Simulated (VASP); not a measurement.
**CdTe: single point with LDA**

The system is CdTe.

```
Cd Te
1.0
     4.53204    0.00000    0.00000
    -2.26602    3.92486    0.00000
     0.00000    0.00000   33.30352
Cd Te
9 9
Cartesian
  0.0000 0.0000 0.0000
  0.0000 2.6166 3.7004
  2.2660 1.3083 7.4008
  0.0000 0.0000 11.1012
  0.0000 2.6166 14.8016
  2.2660 1.3083 18.5020
  0.0000 0.0000 22.2024
  0.0000 2.6166 25.9027
  2.2660 1.3083 29.6031
  0.0000 0.0000 2.7753
  0.0000 2.6166 6.4757
  2.2660 1.3083 10.1761
  0.0000 0.0000 13.8765
  0.0000 2.6166 17.5769
  2.2660 1.3083 21.2773
  0.0000 0.0000 24.9776
  0.0000 2.6166 28.6780
  2.2660 1.3083 32.3784
```

```json
{
  "Program": "VASP 6.6.1",
  "Task": "single point",
  "Functional": "LDA",
  "Potentials or basis": "VASP PAW LDA potentials, release 64 (Cd, Te)",
  "Cutoff": "400 eV",
  "k mesh": "9 × 9 × 1",
  "Occupations": "gaussian, width 0.03 eV",
  "Spin": "no spin polarisation",
  "Dipole correction": "no",
  "Further INCAR settings": "ALGO = Normal; EDIFF = 1e-06; NBANDS = 96"
}
```

```
Pressure               : -0.1 GPa
Band gap on the k mesh : 0.65 eV
```

Levels at points of the mesh, in eV from the valence-band top:
| k point | band 78 | band 79 | band 80 | band 81 | band 82 | band 83 | band 84 | band 85 |
| --- | --- | --- | --- | --- | --- | --- | --- | --- |
| (0.00, 0.00, 0.00) | -0.12 | 0.00 | 0.00 | 0.00 | 0.65 | 1.49 | 1.49 | 1.70 |

Run time: 20 min on 1 thread of Intel Xeon 8259CL, on a shared host, peak memory 0.55 GiB.

Caveat: semilocal functionals underestimate gaps, and a narrow one can read as zero; spin-orbit coupling is left out, which moves the levels of the heavy elements.
